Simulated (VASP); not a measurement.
# TiO2 (C2/c) in VASP: further runs

The runs below take TiO2 through single point, with LDA.

Program: VASP 6.6.1. These are calculated values, not measurements. Logs are shortened: lines on timing, memory, paths and dates and some standing lists are left out, and cuts for length are marked.

### Step 1. The cell of the first run

Symmetry: C2/c, No. 15, monoclinic system. Conventional cell: a = 5.412 Å, b = 5.413 Å, c = 5.472 Å, α = 90.00°, β = 118.77°, γ = 90.00°. Ti (site symmetry 2) has 6 O at 1.93 to 2.00 Å within 2.6 Å. Within 2.6 Å of O (site symmetry 1) lie 3 Ti at 1.93 to 2.00 Å and 2 O at 2.50 Å.

### Step 2. Single point, LDA

INCAR reads:

```
PREC = Accurate
ENCUT = 600
EDIFF = 1E-6
ISMEAR = 0
SIGMA = 0.02
LREAL = False
LASPH = True
NELM = 120
ALGO = Normal
ISIF = 2
LWAVE = False
LCHARG = True
GGA = CA
LELF = True
LVHAR = True
NBANDS = 33
GGA_COMPAT = False
```

KPOINTS reads:

```
Automatic mesh
0
Gamma
  8 8 6
```

POSCAR reads:

```
TiO2
1.0
    2.7060340000     -2.7066550000      0.0000000000
    2.7060340000      2.7066550000      0.0000000000
   -2.6335310000      0.0000000000      4.7966370000
Ti O
2 4
Direct
    0.1341100000      0.8658900000      0.2500000000
    0.8658900000      0.1341100000      0.7500000000
    0.3312210000      0.0887550000      0.6671490000
    0.6687790000      0.9112450000      0.3328510000
    0.9112450000      0.6687790000      0.8328510000
    0.0887550000      0.3312210000      0.1671490000
```

Potentials or basis: VASP PAW LDA potentials, release 64 (Ti_sv, O).

On the command line:

```console
$ cat potpaw_LDA.64/Ti_sv/POTCAR potpaw_LDA.64/O/POTCAR > POTCAR
$ mpirun -np 1 vasp_std > vasp.out
```

OUTCAR:

```text
PREC = Accurate
   ENCUT = 600
   EDIFF = 1E-6
   ISMEAR = 0
   LREAL = False
   LASPH = True
   NELM = 120
   ISIF = 2
   GGA = CA

 ion  position               nearest neighbor table
   1  0.134  0.866  0.250-   4 1.93   6 1.93   6 1.98   4 1.98   3 2.00   5 2.00
   2  0.866  0.134  0.750-   5 1.93   3 1.93   5 1.98   3 1.98   6 2.00   4 2.00
   3  0.331  0.089  0.667-   2 1.93   2 1.98   1 2.00
   4  0.669  0.911  0.333-   1 1.93   1 1.98   2 2.00
   5  0.911  0.669  0.833-   2 1.93   2 1.98   1 2.00
   6  0.089  0.331  0.167-   1 1.93   1 1.98   2 2.00

  LATTYP: Found a base centered monoclinic cell.
 ALAT       =     5.4120680000
 B/A-ratio  =     1.0002294871
 C/A-ratio  =     1.0110809974
 COS(beta)  =    -0.4812705001

  Lattice vectors:

 A1 = (   2.7060340000,  -2.7066550000,   0.0000000000)
 A2 = (   2.7060340000,   2.7066550000,   0.0000000000)
 A3 = (  -2.6335310000,   0.0000000000,   4.7966370000)

Analysis of symmetry for initial positions (statically):
=====================================================================
 Subroutine PRICEL returns:
 Original cell was already a primitive cell.

 Routine SETGRP: Setting up the symmetry group for a
 base centered monoclinic supercell.

 Subroutine GETGRP returns: Found  4 space group operations
 (whereof  2 operations were pure point group operations)
 out of a pool of  4 trial point group operations.

The static configuration has the point symmetry S_2 .
 The point group associated with its full space group is C_2h.

Analysis of symmetry for dynamics (positions and initial velocities):
=====================================================================
 Subroutine PRICEL returns:
 Original cell was already a primitive cell.

 Routine SETGRP: Setting up the symmetry group for a
 base centered monoclinic supercell.

 Subroutine GETGRP returns: Found  4 space group operations
 (whereof  2 operations were pure point group operations)
 out of a pool of  4 trial point group operations.

The dynamic configuration has the point symmetry S_2 .
 The point group associated with its full space group is C_2h.

 Subroutine INISYM returns: Found  4 space group operations
 (whereof  2 operations are pure point group operations),
 and found     1 'primitive' translations

----------------------------------------------------------------------------------------

                                     Primitive cell

  volume of cell :      70.2640

  direct lattice vectors                    reciprocal lattice vectors
     2.706034000 -2.706655000  0.000000000     0.184772253 -0.184729860  0.101446796
     2.706034000  2.706655000  0.000000000     0.184772253  0.184729860  0.101446796
    -2.633531000  0.000000000  4.796637000     0.000000000  0.000000000  0.208479399

  length of vectors
     3.827349122  3.827349122  5.472039111     0.280280858  0.280280858  0.208479399

  position of ions in fractional coordinates (direct lattice)
     0.134110000  0.865890000  0.250000000
     0.865890000  0.134110000  0.750000000
     0.331221000  0.088755000  0.667149000
     0.668779000  0.911245000  0.332851000
     0.911245000  0.668779000  0.832851000
     0.088755000  0.331221000  0.167149000

  ion indices of the primitive-cell ions
   primitive index   ion index
                 1           1
                 2           2
                 3           3
                 4           4
                 5           5
                 6           6

----------------------------------------------------------------------------------------

 KPOINTS: Automatic mesh

Automatic generation of k-mesh.
 Grid dimensions read from file:
 generate k-points for:    8    8    6

 Generating k-lattice:

  Cartesian coordinates                     Fractional coordinates (reciprocal lattice)
     0.023096532 -0.023091233  0.012680850     0.125000000  0.000000000  0.000000000
     0.023096532  0.023091233  0.012680850     0.000000000  0.125000000  0.000000000
     0.000000000  0.000000000  0.034746567     0.000000000  0.000000000  0.166666667

  Length of vectors
     0.035035107  0.035035107  0.034746567

  Shift w.r.t. Gamma in fractional coordinates (k-lattice)
     0.000000000  0.000000000  0.000000000

 Subroutine IBZKPT returns following result:
 ===========================================

 Found    114 irreducible k-points:

 Following reciprocal coordinates:
            Coordinates               Weight
  0.000000  0.000000  0.000000      1.000000
  0.125000  0.000000  0.000000      4.000000
  0.250000  0.000000  0.000000      4.000000
  0.375000  0.000000  0.000000      4.000000
  0.500000  0.000000  0.000000      2.000000
  0.125000  0.125000  0.000000      2.000000
[... 16 lines left out ...]
  0.125000  0.000000  0.166667      4.000000
  0.250000  0.000000  0.166667      4.000000
 [... further k-points ...]
   k-points           NKPTS =    114   k-points in BZ     NKDIM =    114   number of bands    NBANDS=     33
   number of dos      NEDOS =    301   number of ions     NIONS =      6
   total plane-waves  NPLWV =  49152
   dimension x,y,z NGX =    32 NGY =   32 NGZ =   48
   dimension x,y,z NGXF=    64 NGYF=   64 NGZF=   96
   ions per type =               2   4
   NGX,Y,Z   is equivalent  to a cutoff of  13.90, 13.90, 14.58 a.u.
   NGXF,Y,Z  is equivalent  to a cutoff of  27.80, 27.80, 29.17 a.u.
 SYSTEM =  unknown system
   PREC   = accura    normal or accurate (medium, high low for compatibility)
   ISTART =      0    job   : 0-new  1-cont  2-samecut
   ICHARG =      2    charge: 1-file 2-atom 10-const
   ISPIN  =      1    spin polarized calculation?
   LNONCOLLINEAR =      F non collinear calculations
   LSORBIT =      F    spin-orbit coupling
   LASPH  =      T    aspherical Exc in radial PAW
   ENCUT  =  600.0 eV  44.10 Ry    6.64 a.u.   7.64  7.64 10.93*2*pi/ulx,y,z
   NELM   =    120;   NELMIN=  2; NELMDL= -5     # of ELM steps
   EDIFF  = 0.1E-05   stopping-criterion for ELM
   LREAL  =      F    real-space projection
   EDIFFG = 0.1E-04   stopping-criterion for IOM
   NSW    =      0    number of steps for IOM
   IBRION =     -1    ionic relax: 0-MD 1-quasi-New 2-CG
   NFREE  =      0    steps in history (QN), initial steepest desc. (CG)
   ISIF   =      2    stress and relaxation
   ISYM   =      2    0-nonsym 1-usesym 2-fastsym
   POTIM  = 0.5000    time-step for ionic-motion
   TEBEG  =    0.0;   TEEND  =   0.0 temperature during run
   PSTRESS=    0.0 pullay stress
   NELECT =      48.0000    total number of electrons
   NUPDOWN=      -1.0000    fix difference up-down
   EMIN   =  10.00;   EMAX   =-10.00  energy-range for DOS
   EFERMI =   0.00;   METHOD = LEGACY
   ISMEAR =     0;   SIGMA  =   0.02  broadening in eV -4-tet -1-fermi 0-gaus
   EFERMI_NEDOS =   21; number of points for ismear=-14 and -15
   IALGO  =     38    algorithm
   IMIX   =      4    mixing-type and parameters
     AMIX     =   0.40;   BMIX     =  1.00
     AMIX_MAG =   1.60;   BMIX_MAG =  1.00
  volume/ion in A,a.u.               =      11.71        79.03
  Fermi-wavevector in a.u.,A,eV,Ry     =   1.441820  2.724644 28.284385  2.078844
  Thomas-Fermi vector in A             =   2.560409
   LORBIT       =      0    0 simple, 1 ext, 2 COOP (PROOUT), +10 PAW based schemes
   GGA     = CA    functional components
   LHFCALC =     F    Hartree Fock is set to
   AEXX    =    0.0000 exact exchange contribution
   IVDW    =     0    specifies the selected vdW correction
   LEPSILON=     F    determine dielectric tensor
   LRPA    =     F    only Hartree local field effects (RPA)
 non-spin polarized calculation
 Gauss-broadening in eV      SIGMA  =   0.02
  energy-cutoff  :      600.00
  volume of cell :       70.26
 maximum number of plane-waves:      2363
   NGX = 15   NGY = 15   NGZ = 21

 number of electron      48.0000002 magnetization

 Free energy of the ion-electron system (eV)
  ---------------------------------------------------
  ext. energy  EPLUGINS =         0.00000000
  ---------------------------------------------------
  free energy    TOTEN  =       -58.69271772 eV

  energy without entropy =      -58.69271772  energy(sigma->0) =      -58.69271772

 E-fermi :   2.8877     XC(G=0): -11.1904

 val. band max:        2.7929045597   @ k =   0.5000   0.5000   0.0000
 cond. band min:       4.7435330740   @ k =   0.0000   0.0000   0.0000
 fundamental gap:      1.9506285143
 Fermi energy:         2.8876883869

 k-point     1 :       0.0000    0.0000    0.0000
  band No.  band energies     occupation
      1     -52.9729      2.00000
      2     -52.9161      2.00000
      3     -29.8102      2.00000
      4     -29.5827      2.00000
      5     -29.5824      2.00000
      6     -29.5183      2.00000
[... 25 lines left out ...]
     32       7.8911      0.00000
     33       7.8967      0.00000

 k-point     2 :       0.1250    0.0000    0.0000
  band No.  band energies     occupation
      1     -52.9709      2.00000
      2     -52.9175      2.00000
      3     -29.8046      2.00000
      4     -29.6006      2.00000
      5     -29.5842      2.00000
      6     -29.5240      2.00000
[... 25 lines left out ...]
     32       8.0100      0.00000
     33       8.2912      0.00000

 k-point     3 :       0.2500    0.0000    0.0000
  band No.  band energies     occupation
      1     -52.9655      2.00000
      2     -52.9215      2.00000
      3     -29.7906      2.00000
      4     -29.6420      2.00000
      5     -29.5878      2.00000
      6     -29.5390      2.00000
[... 25 lines left out ...]
     32       8.3603      0.00000
     33       8.7881      0.00000

 k-point     4 :       0.3750    0.0000    0.0000
  band No.  band energies     occupation
      1     -52.9587      2.00000
      2     -52.9269      2.00000
      3     -29.7743      2.00000
      4     -29.6846      2.00000
      5     -29.5910      2.00000
      6     -29.5498      2.00000
[... 673 lines left out ...]
     32       7.8275      0.00000
     33       7.9462      0.00000

 k-point    23 :       0.1250    0.0000    0.1667
  band No.  band energies     occupation
      1     -52.9644      2.00000
      2     -52.9241      2.00000
      3     -29.7626      2.00000
      4     -29.6136      2.00000
      5     -29.5935      2.00000
      6     -29.5147      2.00000
[... 25 lines left out ...]
     32       8.1333      0.00000
     33       8.2401      0.00000

 k-point    24 :       0.2500    0.0000    0.1667
  band No.  band energies     occupation
      1     -52.9576      2.00000
      2     -52.9294      2.00000
      3     -29.7428      2.00000
      4     -29.6605      2.00000
      5     -29.5957      2.00000
      6     -29.5366      2.00000
[... 25 lines left out ...]
     32       8.4531      0.00000
     33       8.6320      0.00000

 [... further k-points ...]
[... 5 lines left out ...]
  --------------------------------------------------------------------------------------
  -------------------------------------------------------------------------------------
  Total       -5.3630862     -5.3781363     -5.2508971      0.0000000      0.0000000     -0.1841387
  in kB     -122.2903990   -122.6335742   -119.7322351      0.0000000      0.0000000     -4.1987745
  external PRESSURE =    -121.5520694 kB  Pullay stress =       0.0000000 kB

 VOLUME and BASIS-vectors are now :
 -----------------------------------------------------------------------------
  energy-cutoff  :      600.00
  volume of cell :       70.26
      direct lattice vectors                 reciprocal lattice vectors
     2.706034000 -2.706655000  0.000000000     0.184772253 -0.184729860  0.101446796
     2.706034000  2.706655000  0.000000000     0.184772253  0.184729860  0.101446796
    -2.633531000  0.000000000  4.796637000     0.000000000  0.000000000  0.208479399

 POSITION                                       TOTAL-FORCE (eV/Angst)
 -----------------------------------------------------------------------------------
      2.04765      1.98068      1.19916        -0.000000      0.066330      0.000000
      0.73089     -1.98068      3.59748        -0.000000     -0.066330      0.000000
     -0.62049     -0.65627      3.20007         0.011604     -0.045052     -0.311188
      3.39903      0.65627      1.59657        -0.011604      0.045052      0.311188
      2.08226     -0.65627      3.99488        -0.011604     -0.045052      0.311188
      0.69628      0.65627      0.80175         0.011604      0.045052     -0.311188
 -----------------------------------------------------------------------------------
    total drift:                                0.000000      0.000000      0.000000

  FREE ENERGIE OF THE ION-ELECTRON SYSTEM (eV)
  ---------------------------------------------------
  free  energy   TOTEN  =       -58.6927177208 eV

  energy  without entropy=      -58.6927177208  energy(sigma->0) =      -58.69271772
```

It took 2.3 min on 1 thread of Intel Xeon 6975P-C (Granite Rapids), shared host; peak memory 0.37 GiB.

Results:

```yaml
Free_energy: -58.6927 eV
Pressure: -12.2 GPa
Largest_force: 0.315 eV/Å
Band_gap_on_the_k_mesh: 1.95 eV (least direct gap 2.30 eV)
```

Forces on the atoms (eV/Å):
```
Ti   0.000  0.066  0.000
Ti   0.000 -0.066  0.000
O    0.012 -0.045 -0.311
O   -0.012  0.045  0.311
O   -0.012 -0.045  0.311
O    0.012  0.045 -0.311
```

Caveat: the cell stands under tension.

### Step 3. Single point, LDA

INCAR reads:

```
SYSTEM = TiO2
  ALGO = Normal
  EDIFF = 1E-6
  ENCUT = 600
  GGA_COMPAT = .FALSE.
  ISIF = 2
  ISMEAR = 0
  LASPH = .TRUE.
  LCHARG = .TRUE.
  LELF = .TRUE.
  LREAL = .FALSE.
  LVHAR = .TRUE.
  LWAVE = .FALSE.
  NBANDS = 33
  NELM = 120
  PREC = Accurate
  SIGMA = 0.02
```

KPOINTS reads:

```
k-points
0
G
  10 10 8
  0 0 0
```

POSCAR is that of step 2.

Potentials or basis: VASP PAW LDA potentials, release 64 (Ti_sv, O).

On the command line:

```console
$ cat potpaw_LDA.64/Ti_sv/POTCAR potpaw_LDA.64/O/POTCAR > POTCAR
$ mpirun -np 1 vasp_std > vasp.out
```

Wall time 4.1 min (1 thread of Intel Xeon 6975P-C (Granite Rapids), shared host); peak memory 0.56 GiB.

It converged, with:

| Item | Value |
| --- | --- |
| Free energy | -58.6927 eV |
| Pressure | -12.2 GPa |
| Largest force | 0.315 eV/Å |
| Band gap on the k mesh | 1.93 eV (least direct gap 2.28 eV) |

Forces on the atoms (eV/Å):
```
Ti   0.000  0.066  0.000
Ti   0.000 -0.066  0.000
O    0.012 -0.045 -0.311
O   -0.012  0.045  0.311
O   -0.012 -0.045  0.311
O    0.012  0.045 -0.311
```

Stress tensor (GPa, compression positive):
```
-12.23   0.00  -0.42
  0.00 -12.26   0.00
 -0.42   0.00 -11.97
```

Levels at points of the mesh, in eV from the valence-band top:
| k point | band 22 | band 23 | band 24 | band 25 | band 26 | band 27 |
| --- | --- | --- | --- | --- | --- | --- |
| (0.00, 0.00, 0.00) | -0.75 | -0.47 | -0.46 | 1.93 | 2.67 | 3.71 |
| (0.50, 0.00, 0.00) | -0.95 | -0.90 | -0.64 | 3.09 | 3.25 | 3.29 |
| (0.50, 0.50, 0.00) | -1.91 | -0.03 | -0.02 | 3.12 | 3.15 | 3.43 |
| (0.00, 0.00, 0.50) | -1.28 | -0.15 | -0.15 | 2.28 | 2.28 | 3.54 |
| (0.50, 0.00, 0.50) | -0.93 | -0.90 | -0.64 | 2.95 | 3.36 | 3.38 |
| (0.50, 0.50, 0.50) | -2.07 | -0.04 | -0.04 | 3.14 | 3.14 | 3.61 |

Caveat: the cell stands under tension. A k mesh can miss the band edges.

### Step 4. Single point, LDA

This run uses another cell than the first one, of 11.02 Å³/atom.

INCAR reads:

```
SYSTEM = TiO2
ALGO = Normal ; EDIFF = 1E-6
ENCUT = 600 ; GGA_COMPAT = .FALSE.
ISIF = 2 ; ISMEAR = 0
LASPH = .TRUE. ; LCHARG = .FALSE.
LREAL = .FALSE. ; LWAVE = .FALSE.
NBANDS = 33 ; NELM = 120
PREC = Accurate ; SIGMA = 0.02
```

KPOINTS reads:

```
k-points
0
G
  8 8 6
  0 0 0
```

POSCAR reads:

```
TiO2
1.0
    2.6439639242     -2.6440314314     -0.0195280228
    2.6439639242      2.6440314314     -0.0195280228
   -2.6077387771      0.0000000000      4.7477629148
Ti O
2 4
Direct
    0.1250626763      0.8749373237      0.2500000000
    0.8749373237      0.1250626763      0.7500000000
    0.3329028411      0.0830988658      0.6659070493
    0.6670971589      0.9169011342      0.3340929507
    0.9169011342      0.6670971589      0.8340929507
    0.0830988658      0.3329028411      0.1659070493
```

On the command line:

```console
$ cat potpaw_LDA.64/Ti_sv/POTCAR potpaw_LDA.64/O/POTCAR > POTCAR
$ mpirun -np 1 vasp_std > vasp.out
```

Wall time 6.5 min (1 thread of Oxide Virtual Turin-like, shared host); peak memory 0.31 GiB.

The run converged. Its results:

```yaml
Free_energy: -58.8451 eV
Pressure: 1.0 GPa
Largest_force: 0.034 eV/Å
Band_gap_on_the_k_mesh: 2.11 eV (least direct gap 2.43 eV)
```

Forces in eV/Å, atoms in the order of the input:
```
Ti   0.000  0.000  0.000
Ti   0.000  0.000  0.000
O    0.001 -0.001  0.034
O   -0.001  0.001 -0.034
O   -0.001 -0.001 -0.034
O    0.001  0.001  0.034
```

Levels at points of the mesh, in eV from the valence-band top:
| k point | band 20 | band 21 | band 22 | band 23 | band 24 | band 25 | band 26 | band 27 | band 28 | band 29 |
| --- | --- | --- | --- | --- | --- | --- | --- | --- | --- | --- |
| (0.00, 0.00, 0.00) | -0.75 | -0.73 | -0.73 | -0.47 | -0.47 | 2.11 | 2.91 | 4.14 | 4.14 | 4.16 |
| (0.50, 0.00, 0.00) | -2.06 | -2.01 | -1.00 | -0.78 | -0.62 | 3.32 | 3.67 | 3.68 | 3.79 | 4.47 |
| (0.50, 0.50, 0.00) | -2.72 | -2.14 | -2.14 | 0.00 | 0.00 | 3.44 | 3.44 | 3.96 | 3.96 | 5.12 |
| (0.00, 0.00, 0.50) | -1.36 | -1.25 | -1.25 | -0.07 | -0.07 | 2.49 | 2.49 | 3.90 | 3.90 | 4.41 |
| (0.50, 0.00, 0.50) | -2.06 | -2.01 | -1.00 | -0.78 | -0.62 | 3.32 | 3.67 | 3.68 | 3.79 | 4.46 |
| (0.50, 0.50, 0.50) | -2.72 | -2.14 | -2.14 | 0.00 | 0.00 | 3.44 | 3.44 | 3.96 | 3.96 | 5.12 |

A k mesh can miss the band edges.

### Step 5. The runs side by side

```tsv
cell	k mesh	gap on the mesh (eV)	pressure (GPa)	largest force (eV/Å)
a = 3.827, b = 3.827, c = 5.472 Å, angles 109.9, 109.9, 90.0°, 6 atoms, atomic positions A	8 × 8 × 6	1.95	-12.2	0.31
a = 3.827, b = 3.827, c = 5.472 Å, angles 109.9, 109.9, 90.0°, 6 atoms, atomic positions A	10 × 10 × 8	1.93	-12.2	0.31
a = 3.739, b = 3.739, c = 5.417 Å, angles 110.2, 110.2, 90.0°, 6 atoms, atomic positions B	8 × 8 × 6	2.11	1.0	0.03
```

Alike in all rows: task single point; level LDA; potentials or basis VASP PAW LDA potentials, release 64 (Ti_sv, O); no spin polarisation; cutoff (eV) 600; smearing gaussian 0.02 eV.

Caveats: the cell stands under tension (at least some runs).

Absolute energies hang on the potentials; compare differences alone.
